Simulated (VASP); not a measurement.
Rb2CdSe2O6, 11 atoms in the cell. The structure is trigonal, space group R-3m (No. 166). The conventional cell has a = 5.846 Å, b = 5.846 Å, c = 20.167 Å, α = 90.00°, β = 90.00°, γ = 120.00°. Rb (site symmetry 3m) has 9 O at 3.06 to 3.16 Å and 4 Se at 3.54 to 3.88 Å and 3 Rb at 3.60 Å and 1 Cd at 3.99 Å within 4.0 Å. Cd (site symmetry -3m) has 6 O at 2.37 Å within 3.1 Å. Within 2.3 Å of Se (site symmetry 3m) lie 3 O at 1.72 Å. O (site symmetry m) has 1 Se at 1.72 Å and 1 Cd at 2.37 Å within 2.4 Å. 

```yaml
Program: VASP 6.6.1
Task: single point
Functional: PBE
Potentials_or_basis: VASP PAW PBE potentials, release 64 (Rb_sv, Cd, Se, O)
Cutoff: 520 eV
k_mesh: 6 × 6 × 6
Occupations: fermi-dirac, width 0.02 eV
Spin: no spin polarisation
Dipole_correction: no
Further_INCAR_settings: ALGO = Normal; EDIFF = 1e-06; NBANDS = 50
```

Potentials or basis: VASP PAW PBE potentials, release 64 (Rb_sv, Cd, Se, O).

The run is started by

```console
$ cat potpaw_PBE.64/Rb_sv/POTCAR potpaw_PBE.64/Cd/POTCAR potpaw_PBE.64/Se/POTCAR potpaw_PBE.64/O/POTCAR > POTCAR
$ mpirun -np 1 vasp_std > vasp.out
```

Hardware: 1 thread of Intel(R) Xeon(R) Platinum 8488C (Sapphire Rapids), with other jobs on the host.

How long does it take, and how much memory?

It took 9.4 min on 1 thread of Intel(R) Xeon(R) Platinum 8488C (Sapphire Rapids), with other jobs on the host, peak memory 0.62 GiB. Counts: scf iterations 15, k points 32.
